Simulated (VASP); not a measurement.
Runs of VASP 6.6.1 on TiB2. The structure is that of space group P6/mmm (No. 191), or close to it. The cells are those of the table. 

```tsv
level	potentials or basis	U	cell	k mesh	cutoff (eV)	grid for exact exchange (PRECFOCK)	share of exact exchange	screening parameter	gap on the mesh (eV)	pressure (GPa)
PBEsol-based screened hybrid with 25 % exact exchange	VASP PAW PBE potentials, release 64 (Ti_sv, B)	-	a = 3.029, b = 3.029, c = 3.228 Å, angles 90.0, 90.0, 120.0°, 3 atoms	5 × 5 × 4	520	Normal	0.25	0.207 1/Å	none	(c)
HF	VASP PAW PBE potentials, release 64 (Ti_sv, B)	-	a = 3.029, b = 3.029, c = 3.228 Å, angles 90.0, 90.0, 120.0°, 3 atoms	5 × 5 × 4	520	Normal	1	-	none	1.8
LDA+U	VASP PAW LDA potentials, release 64 (Ti_sv, B_h)	Ti d U = 3.0 eV	a = 3.029, b = 3.029, c = 3.228 Å, angles 90.0, 90.0, 120.0°, 3 atoms	10 × 10 × 8	1230	-	-	-	none	-4.7
LDA+U	VASP PAW LDA potentials, release 64 (Ti_sv, B_h)	Ti d U = 2.0 eV	a = 3.029, b = 3.029, c = 3.228 Å, angles 90.0, 90.0, 120.0°, 3 atoms	10 × 10 × 8	1230	-	-	-	none	(b)
r2SCAN0	VASP PAW PBE potentials, release 64 (Ti_sv, B)	-	a = 3.029, b = 3.029, c = 3.228 Å, angles 90.0, 90.0, 120.0°, 3 atoms	5 × 5 × 4	520	Normal	0.25	-	none	(a)
LDA+U	VASP PAW LDA potentials, release 64 (Ti_sv, B_h)	Ti d U = 8.0 eV	a = 3.001, b = 3.001, c = 3.254 Å, angles 90.0, 90.0, 120.0°, 3 atoms	10 × 10 × 8	1230	-	-	-	none	9.4
r2SCANh	VASP PAW PBE potentials, release 64 (Ti_sv, B)	-	a = 3.029, b = 3.029, c = 3.228 Å, angles 90.0, 90.0, 120.0°, 3 atoms	5 × 5 × 4	520	Normal	0.1	-	none	-2.3
PBE+U	VASP PAW PBE potentials, release 64 (Ti_sv, B_h)	Ti d U = 3.0 eV	a = 3.035, b = 3.035, c = 3.257 Å, angles 90.0, 90.0, 120.0°, 3 atoms	10 × 10 × 8	1230	-	-	-	none	3.4
```

Alike in all rows: task single point; no spin polarisation; smearing fermi-dirac 0.05 eV.

Problem. Estimate the missing entries.

Solution. (a) -5.3; (b) -6.7; (c) -8.4.

Caveats: some runs use coarse meshes; the PAW data sets were made with another functional, which shifts forces and pressure a little (at least some runs); U without spin polarisation on a metal has little footing (at least some runs); the U is typed as a test and isn't derived for this compound (at least some runs); the cell stands under tension (at least some runs); the cell stands under pressure (at least some runs).

A gap of «none» marks levels without a gap at the run's occupations.

Cost: 8 timed runs behind this (inputs of 3 atoms) took 47 s to 36 min of wall time each (median 13 min), on one MPI rank of various AMD EPYC processors. For example: LDA+U single point (3 runs), 47 s to 2 min each; PBE+U single point, 75 s; r2SCANh single point, 30 min; HF single point, 36 min; r2SCAN0 single point, 36 min. Launch command: `mpirun -np 1 vasp_std > vasp.out`. This isn't a like-for-like benchmark. The hosts were shared with other jobs, which can slow a run.
